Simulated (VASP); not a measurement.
Here is a VASP 6.6.1 calculation.

INCAR

```
PREC = Accurate
ENCUT = 520
EDIFF = 1E-6
ISMEAR = -1
SIGMA = 0.01
LREAL = Auto
LASPH = True
NELM = 120
ALGO = Normal
ISIF = 2
LWAVE = False
LCHARG = True
GGA = PE
LELF = True
LVHAR = True
NBANDS = 83
GGA_COMPAT = False
```

File KPOINTS:

```
Automatic mesh
0
Gamma
  1 1 1
  0.25 0.25 0.25
```

Contents of POSCAR:

```
Si16C15
1.0
   -4.3797050000      4.3797050000     -4.3797050000
    4.3797050000      4.3797050000      4.3797050000
    4.3797050000     -4.3797050000     -4.3797050000
Si C
16 15
Direct
   -0.0035218125     -0.0331502921      0.7445912453
   -0.0035137070      0.2442948783      0.5066050111
   -0.0035142778      0.5053093759      0.2455988474
   -0.0035059439      0.7432980075     -0.0318350209
    0.2469567014     -0.0012222284      0.4943082925
    0.2200521496      0.2499258512      0.2512285645
    0.2469582997      0.4930114015      0.0000751192
    0.2575015897      0.7489158516      0.7502177658
    0.4907159272     -0.0055527712      0.2462221771
    0.4907244894      0.2449246011     -0.0042457197
    0.5022378220      0.5001949903      0.7519759893
    0.5022518640      0.7506809249      0.5015104899
    0.7728910965      0.0263537156      0.0276522049
    0.7460068658      0.2425247819      0.7496034550
    0.7354574109      0.4878946185      0.4891959618
    0.7460089207      0.7482937778      0.2438294360
    0.4732556188      0.2353446180      0.2366522403
   -0.0035182735      0.2346443425      0.7591577515
   -0.0035210134      0.4965998852      0.4979011143
   -0.0035079988      0.7578625729      0.2359461425
    0.2512515112     -0.0070878061      0.7420344521
    0.2486659490      0.2524860693      0.5085543433
    0.2486651498      0.5072501458      0.2537912942
    0.2512590460      0.7407357345     -0.0057779006
    0.4964825256     -0.0033931509      0.4979111607
    0.4964817265      0.4966070774     -0.0020921500
    0.5197158256      0.7585771188      0.7598792613
    0.7443045822      0.0003099524      0.2563763998
    0.7443005865      0.2550738006      0.0016092408
    0.7417254130      0.4859644656      0.7394533422
    0.7417190199      0.7381488023      0.4872623841
```

Potentials or basis: VASP PAW PBE potentials, release 64 (Si, C).

The run is started by

```sh
$ cat potpaw_PBE.64/Si/POTCAR potpaw_PBE.64/C/POTCAR > POTCAR
$ mpirun -np 1 vasp_std > vasp.out
```

(1) Estimate the band gap on the k mesh.

(2) Predict the pressure.

(3) Predict the largest force.

## Answers

(1) 1.33 eV.

(2) -0.7 GPa.

(3) 0.013 eV/Å.

Caveat: the k points lie up to 1.01 Å⁻¹ apart, too coarse for converged energies, forces and pressures.

The PBE single point behind this (31 atoms in its input) took 84 s of wall time on one MPI rank of Intel Xeon (Emerald Rapids). The host was shared with other jobs, which can slow a run.
